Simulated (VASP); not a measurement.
Write the native input for VASP 6.6.1 that does the following.

- Task: single point
- Functional: PBE
- Potentials or basis: VASP PAW PBE potentials, release 64 (Co, O)
- Cutoff: 520 eV
- k mesh: 12 × 12 × 12
- Occupations: gaussian, width 0.02 eV
- Spin: no spin polarisation
- Hubbard terms: Co d U = 3.32 eV
- Dipole correction: no
- Further INCAR settings: ALGO = Normal; EDIFF = 1e-06; NBANDS = 14

The structure of CoO lies in POSCAR:

```
CoO
1.0
    1.5054695445      0.8691832468      2.4399269062
   -1.5054695445      0.8691832468      2.4399269062
    0.0000000000     -1.7383664936      2.4399269062
Co O
1 1
Direct
    0.0000000000      0.0000000000      0.0000000000
    0.5000000000      0.5000000000      0.5000000000
```

These files were run (other wordings do the same):

INCAR

```
SYSTEM = CoO
PREC = Accurate
ENCUT = 520
EDIFF = 1E-6
ISMEAR = 0
SIGMA = 0.02
LREAL = .False.
LASPH = .True.
NELM = 150
ALGO = Normal
ISIF = 2
LWAVE = .False.
LCHARG = .False.
LMAXMIX = 4
LDAU = .True.
LDAUTYPE = 2
LDAUL = 2 -1
LDAUU = 3.32 0
LDAUJ = 0 0
LDAUPRINT = 1
GGA = PE
NBANDS = 14
```

KPOINTS

```
Automatic mesh
0
Gamma
  12 12 12
  0 0 0
```

Potentials or basis: VASP PAW PBE potentials, release 64 (Co, O).

The run is started by

```sh
$ cat potpaw_PBE.64/Co/POTCAR potpaw_PBE.64/O/POTCAR > POTCAR
$ mpirun -np 1 vasp_std > vasp.out
```

Results of the run:

```
Pressure               : -18.8 GPa
Band gap on the k mesh : zero (an odd number of electrons rules out a gap without spin polarisation)
```

Caveat: the cell stands under tension; an odd number of electrons without spin polarisation forces a metal; a magnetic or distorted state may lie lower; the run has no spin polarisation; U without spin polarisation on a metal has little footing.

Wall time 93 s on 1 thread of Intel Xeon 8259CL (shared host), peak memory 0.18 GiB.
